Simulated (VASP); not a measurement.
# TaS2 (r_r1.a) in VASP: single point with PBEsol+D4

Aim: the single point of TaS2 (r_r1.a) with PBEsol+D4.

Everything below comes from runs of VASP 6.6.1. Logs are shortened: lines on timing, memory, paths and dates and some standing lists are left out, and cuts for length are marked.

## Step 1: The cell of the first run

The cell holds a slab with vacuum, 3 atoms: a = 3.238 Å, b = 3.238 Å, c = 24.520 Å, α = 90.00°, β = 90.00°, γ = 120.00°.

## Step 2: Single point, PBEsol+D4

File INCAR:

```
PREC = Accurate
ENCUT = 400
EDIFF = 1E-6
ISMEAR = 0
SIGMA = 0.04
LREAL = False
LASPH = True
NELM = 120
ALGO = Normal
ISIF = 2
LWAVE = False
LCHARG = False
LDIPOL = True
IDIPOL = 3
DIPOL = 0.5 0.5 0.378
GGA = PS
IVDW = 13
NBANDS = 18
GGA_COMPAT = False
NELMDL = -8
```

File KPOINTS:

```
regular mesh
0
Gamma
  12 12 1
```

File POSCAR:

```
TaS2
1.0
    3.2376258951      0.0000000000      0.0000000000
   -1.6188129476      2.8038662731      0.0000000000
    0.0000000000      0.0000000000     24.5200000000
S Ta
2 1
Direct
    0.6666666667      0.3333333333      0.3134689276
    0.6666666667      0.3333333333      0.4419803749
    0.3333333333      0.6666666667      0.3778221937
```

Potentials or basis: VASP PAW PBE potentials, release 64 (S, Ta_pv).

The run is started by

```bash
cat potpaw_PBE.64/S/POTCAR potpaw_PBE.64/Ta_pv/POTCAR > POTCAR
mpirun -np 1 vasp_std > vasp.out
```

OUTCAR:

```text
PREC = Accurate
   ENCUT = 400
   EDIFF = 1E-6
   ISMEAR = 0
   LREAL = False
   LASPH = True
   NELM = 120
   ISIF = 2
   GGA = PS
   IVDW = 13
   NELMDL = -8

 ion  position               nearest neighbor table
   1  0.667  0.333  0.313-   3 2.45   3 2.45   3 2.45
   2  0.667  0.333  0.442-   3 2.44   3 2.44   3 2.44
   3  0.333  0.667  0.378-   2 2.44   2 2.44   2 2.44   1 2.45   1 2.45   1 2.45

  LATTYP: Found a hexagonal cell.
 ALAT       =     3.2376258951
 C/A-ratio  =     7.5734506686

  Lattice vectors:

 A1 = (   3.2376258951,   0.0000000000,   0.0000000000)
 A2 = (  -1.6188129476,   2.8038662731,   0.0000000000)
 A3 = (   0.0000000000,   0.0000000000,  24.5200000000)

Analysis of symmetry for initial positions (statically):
=====================================================================
 Subroutine PRICEL returns:
 Original cell was already a primitive cell.

 Routine SETGRP: Setting up the symmetry group for a
 hexagonal supercell.

 Subroutine GETGRP returns: Found  6 space group operations
 (whereof  6 operations were pure point group operations)
 out of a pool of 24 trial point group operations.

The static configuration has the point symmetry C_3v.

Analysis of symmetry for dynamics (positions and initial velocities):
=====================================================================
 Subroutine PRICEL returns:
 Original cell was already a primitive cell.

 Routine SETGRP: Setting up the symmetry group for a
 hexagonal supercell.

 Subroutine GETGRP returns: Found  6 space group operations
 (whereof  6 operations were pure point group operations)
 out of a pool of 24 trial point group operations.

The dynamic configuration has the point symmetry C_3v.

 Subroutine INISYM returns: Found  6 space group operations
 (whereof  6 operations are pure point group operations),
 and found     1 'primitive' translations

----------------------------------------------------------------------------------------

                                     Primitive cell

  volume of cell :     222.5894

  direct lattice vectors                    reciprocal lattice vectors
     3.237625895  0.000000000  0.000000000     0.308868298  0.178325195  0.000000000
    -1.618812948  2.803866273  0.000000000     0.000000000  0.356650390  0.000000000
     0.000000000  0.000000000 24.520000000     0.000000000  0.000000000  0.040783034

  length of vectors
     3.237625895  3.237625895 24.520000000     0.356650390  0.356650390  0.040783034

  position of ions in fractional coordinates (direct lattice)
     0.666666667  0.333333333  0.313468928
     0.666666667  0.333333333  0.441980375
     0.333333333  0.666666667  0.377822194

  ion indices of the primitive-cell ions
   primitive index   ion index
                 1           1
                 2           2
                 3           3

----------------------------------------------------------------------------------------

 KPOINTS: regular mesh

Automatic generation of k-mesh.
 Grid dimensions read from file:
 generate k-points for:   12   12    1

 Generating k-lattice:

  Cartesian coordinates                     Fractional coordinates (reciprocal lattice)
     0.025739025  0.014860433  0.000000000     0.083333333  0.000000000  0.000000000
     0.000000000  0.029720866  0.000000000     0.000000000  0.083333333  0.000000000
     0.000000000  0.000000000  0.040783034     0.000000000  0.000000000  1.000000000

  Length of vectors
     0.029720866  0.029720866  0.040783034

  Shift w.r.t. Gamma in fractional coordinates (k-lattice)
     0.000000000  0.000000000  0.000000000

 Subroutine IBZKPT returns following result:
 ===========================================

 Found     19 irreducible k-points:

 Following reciprocal coordinates:
            Coordinates               Weight
  0.000000  0.000000  0.000000      1.000000
  0.083333  0.000000  0.000000      6.000000
  0.166667  0.000000  0.000000      6.000000
  0.250000  0.000000  0.000000      6.000000
  0.333333  0.000000  0.000000      6.000000
  0.416667  0.000000  0.000000      6.000000
[... 11 lines left out ...]
  0.333333  0.250000  0.000000     12.000000
  0.333333  0.333333  0.000000      2.000000
   k-points           NKPTS =     19   k-points in BZ     NKDIM =     19   number of bands    NBANDS=     18
   number of dos      NEDOS =    301   number of ions     NIONS =      3
   total plane-waves  NPLWV =  92160
   dimension x,y,z NGX =    24 NGY =   24 NGZ =  160
   dimension x,y,z NGXF=    48 NGYF=   48 NGZF=  320
   ions per type =               2   1
   NGX,Y,Z   is equivalent  to a cutoff of  12.32, 12.32, 10.85 a.u.
   NGXF,Y,Z  is equivalent  to a cutoff of  24.65, 24.65, 21.70 a.u.
 SYSTEM =  unknown system
   PREC   = accura    normal or accurate (medium, high low for compatibility)
   ISTART =      0    job   : 0-new  1-cont  2-samecut
   ICHARG =      2    charge: 1-file 2-atom 10-const
   ISPIN  =      1    spin polarized calculation?
   LNONCOLLINEAR =      F non collinear calculations
   LSORBIT =      F    spin-orbit coupling
   LASPH  =      T    aspherical Exc in radial PAW
   ENCUT  =  400.0 eV  29.40 Ry    5.42 a.u.   5.28  5.28 39.99*2*pi/ulx,y,z
   NELM   =    120;   NELMIN=  2; NELMDL= -8     # of ELM steps
   EDIFF  = 0.1E-05   stopping-criterion for ELM
   LREAL  =      F    real-space projection
   EDIFFG = 0.1E-04   stopping-criterion for IOM
   NSW    =      0    number of steps for IOM
   IBRION =     -1    ionic relax: 0-MD 1-quasi-New 2-CG
   NFREE  =      0    steps in history (QN), initial steepest desc. (CG)
   ISIF   =      2    stress and relaxation
   ISYM   =      2    0-nonsym 1-usesym 2-fastsym
   POTIM  = 0.5000    time-step for ionic-motion
   TEBEG  =    0.0;   TEEND  =   0.0 temperature during run
   PSTRESS=    0.0 pullay stress
   NELECT =      23.0000    total number of electrons
   NUPDOWN=      -1.0000    fix difference up-down
   EMIN   =  10.00;   EMAX   =-10.00  energy-range for DOS
   EFERMI =   0.00;   METHOD = LEGACY
   ISMEAR =     0;   SIGMA  =   0.04  broadening in eV -4-tet -1-fermi 0-gaus
   EFERMI_NEDOS =   21; number of points for ismear=-14 and -15
   IALGO  =     38    algorithm
   IMIX   =      4    mixing-type and parameters
     AMIX     =   0.40;   BMIX     =  1.00
     AMIX_MAG =   1.60;   BMIX_MAG =  1.00
  volume/ion in A,a.u.               =      74.20       500.70
  Fermi-wavevector in a.u.,A,eV,Ry     =   0.768215  1.451715  8.029531  0.590154
  Thomas-Fermi vector in A             =   1.868939
   LORBIT       =      0    0 simple, 1 ext, 2 COOP (PROOUT), +10 PAW based schemes
   GGA     = PS    functional components
   LHFCALC =     F    Hartree Fock is set to
   AEXX    =    0.0000 exact exchange contribution
   IVDW    =    13    specifies the selected vdW correction
   LEPSILON=     F    determine dielectric tensor
   LRPA    =     F    only Hartree local field effects (RPA)
 non-spin polarized calculation
 Gauss-broadening in eV      SIGMA  =   0.04
  energy-cutoff  :      400.00
  volume of cell :      222.59
 maximum number of plane-waves:      4069
 NGX is ok and might be reduce to    24
   NGX = 11   NGY = 11   NGZ = 79

 dipolmoment           0.000000      0.000000      0.000238 electrons x Angstroem

 number of electron      23.0000004 magnetization

 dipolmoment           0.000000      0.000000     -0.000576 electrons x Angstroem

 Free energy of the ion-electron system (eV)
  ---------------------------------------------------
  ext. energy  EPLUGINS =         0.00000000
  ---------------------------------------------------
  free energy    TOTEN  =       -24.56189062 eV

  energy without entropy =      -24.55995192  energy(sigma->0) =      -24.56092127

 E-fermi :  -3.2259     XC(G=0):  -3.0906

 val. band max:       -3.2485762150   @ k =   0.2500   0.0000   0.0000
 cond. band min:      -3.0929621667   @ k =   0.3333   0.1667   0.0000
 fundamental gap:      0.1556140484
 Fermi energy:        -3.2258855402

 k-point     1 :       0.0000    0.0000    0.0000
  band No.  band energies     occupation
      1     -37.4625      2.00000
      2     -37.2758      2.00000
      3     -37.2758      2.00000
      4     -17.4039      2.00000
      5     -15.7774      2.00000
      6      -9.0257      2.00000
[... 10 lines left out ...]
     17       1.8928      0.00000
     18       2.4788      0.00000

 k-point     2 :       0.0833    0.0000    0.0000
  band No.  band energies     occupation
      1     -37.4571      2.00000
      2     -37.3042      2.00000
      3     -37.2822      2.00000
      4     -17.2921      2.00000
      5     -15.7422      2.00000
      6      -8.8910      2.00000
[... 10 lines left out ...]
     17       2.3107      0.00000
     18       2.6150      0.00000

 k-point     3 :       0.1667    0.0000    0.0000
  band No.  band energies     occupation
      1     -37.4423      2.00000
      2     -37.3811      2.00000
      3     -37.2997      2.00000
      4     -16.9754      2.00000
      5     -15.6424      2.00000
      6      -8.5264      2.00000
[... 10 lines left out ...]
     17       2.8915      0.00000
     18       3.0049      0.00000

 k-point     4 :       0.2500    0.0000    0.0000
  band No.  band energies     occupation
      1     -37.4842      2.00000
      2     -37.4220      2.00000
      3     -37.3235      2.00000
      4     -16.5095      2.00000
      5     -15.4966      2.00000
      6      -8.1456      2.00000
[... 10 lines left out ...]
     17       3.4531      0.00000
     18       3.6044      0.00000

 k-point     5 :       0.3333    0.0000    0.0000
  band No.  band energies     occupation
      1     -37.5854      2.00000
      2     -37.4016      2.00000
      3     -37.3472      2.00000
      4     -15.9898      2.00000
      5     -15.3373      2.00000
      6      -8.4365      2.00000
[... 10 lines left out ...]
     17       3.7570      0.00000
     18       4.2751      0.00000

 k-point     6 :       0.4167    0.0000    0.0000
  band No.  band energies     occupation
      1     -37.6582      2.00000
      2     -37.3866      2.00000
      3     -37.3644      2.00000
      4     -15.5587      2.00000
      5     -15.2103      2.00000
      6      -8.9364      2.00000
[... 10 lines left out ...]
     17       3.0632      0.00000
     18       4.6808      0.00000

 k-point     7 :       0.5000    0.0000    0.0000
  band No.  band energies     occupation
      1     -37.6847      2.00000
      2     -37.3811      2.00000
      3     -37.3707      2.00000
      4     -15.3858      2.00000
      5     -15.1611      2.00000
      6      -9.1382      2.00000
[... 10 lines left out ...]
     17       2.4554      0.00000
     18       4.8192      0.00000

 k-point     8 :       0.0833    0.0833    0.0000
  band No.  band energies     occupation
      1     -37.4470      2.00000
      2     -37.3554      2.00000
      3     -37.2956      2.00000
      4     -17.0777      2.00000
      5     -15.6746      2.00000
      6      -8.6381      2.00000
[... 10 lines left out ...]
     17       2.7572      0.00000
     18       2.8790      0.00000
[... 124 lines left out ...]
     17       4.3935      0.00000
     18       4.7272      0.00000

 k-point    15 :       0.3333    0.1667    0.0000
  band No.  band energies     occupation
      1     -37.6339      2.00000
      2     -37.4240      2.00000
      3     -37.3811      2.00000
      4     -15.4032      2.00000
      5     -15.1429      2.00000
      6      -8.6058      2.00000
[... 10 lines left out ...]
     17       3.5857      0.00000
     18       5.2497      0.00000

 k-point    16 :       0.4167    0.1667    0.0000
  band No.  band energies     occupation
      1     -37.6514      2.00000
      2     -37.4351      2.00000
      3     -37.3764      2.00000
      4     -15.2514      2.00000
      5     -15.0952      2.00000
      6      -8.7339      2.00000
[... 10 lines left out ...]
     17       3.0247      0.00000
     18       5.7368      0.00000

 k-point    17 :       0.2500    0.2500    0.0000
  band No.  band energies     occupation
      1     -37.6098      2.00000
      2     -37.4489      2.00000
      3     -37.3812      2.00000
      4     -15.4089      2.00000
      5     -15.1368      2.00000
      6      -8.3529      2.00000
[... 10 lines left out ...]
     17       4.1544      0.00000
     18       5.1208      0.00000

 k-point    18 :       0.3333    0.2500    0.0000
  band No.  band energies     occupation
      1     -37.6147      2.00000
      2     -37.4899      2.00000
      3     -37.3737      2.00000
      4     -15.1737      2.00000
      5     -15.0547      2.00000
      6      -8.3190      2.00000
[... 10 lines left out ...]
     17       3.6907      0.00000
     18       4.9841      0.00000

 k-point    19 :       0.3333    0.3333    0.0000
  band No.  band energies     occupation
      1     -37.5837      2.00000
      2     -37.5380      2.00000
      3     -37.3709      2.00000
      4     -15.0884      2.00000
      5     -15.0193      2.00000
      6      -8.3727      2.00000
[... 10 lines left out ...]
     17       3.9623      0.00000
     18       4.4003      0.00000

------------------------ aborting loop because EDIFF is reached ----------------------------------------

 vacuum level on the upper side and lower side of the slab       (xc-potential included)        -0.014        -0.003

  DFT-D4 for vdW energy calculation

  Edisp (eV):   -0.38000

  FORCE on cell =-STRESS in cart. coord.  units (eV):
  Direction    XX          YY          ZZ          XY          YZ          ZX
  --------------------------------------------------------------------------------------
  -------------------------------------------------------------------------------------
  Total       1.49886     1.49886     0.00298    -0.00000     0.00000    -0.00000
  in kB      10.78864    10.78864     0.02145    -0.00000     0.00000    -0.00000
  external pressure =        7.20 kB  Pullay stress =        0.00 kB

 VOLUME and BASIS-vectors are now :
 -----------------------------------------------------------------------------
  energy-cutoff  :      400.00
  volume of cell :      222.59
      direct lattice vectors                 reciprocal lattice vectors
     3.237625895  0.000000000  0.000000000     0.308868298  0.178325195  0.000000000
    -1.618812948  2.803866273  0.000000000     0.000000000  0.356650390  0.000000000
     0.000000000  0.000000000 24.520000000     0.000000000  0.000000000  0.040783034

 POSITION                                       TOTAL-FORCE (eV/Angst)
 -----------------------------------------------------------------------------------
      1.61881      0.93462      7.68626         0.000000      0.000000      0.022909
      1.61881      0.93462     10.83736        -0.000000      0.000000      0.037705
     -0.00000      1.86924      9.26420        -0.000000     -0.000000     -0.060614
 -----------------------------------------------------------------------------------
    total drift:                               -0.000000      0.000000     -0.000296

  FREE ENERGIE OF THE ION-ELECTRON SYSTEM (eV)
  ---------------------------------------------------
  free  energy   TOTEN  =       -24.9418859126 eV

  energy  without entropy=      -24.9399472070  energy(sigma->0) =      -24.94091656

 vacuum level on the upper side and lower side of the slab         2.693         2.706
```

Wall time 61 s (1 thread of AMD EPYC 9R45 (Zen 5), shared host); peak memory 0.25 GiB.

Results:

| Property | Result |
| --- | --- |
| Free energy | -24.9419 eV |
| Largest force | 0.061 eV/Å |
| Dispersion energy per atom | -0.127 eV |

Forces on the atoms (eV/Å):
```
S    0.000  0.000  0.023
S    0.000  0.000  0.038
Ta   0.000  0.000 -0.061
```

Caveat: the PAW data sets were made with another functional, which shifts forces and pressure a little; spin-orbit coupling is left out, which moves the levels of the heavy elements.
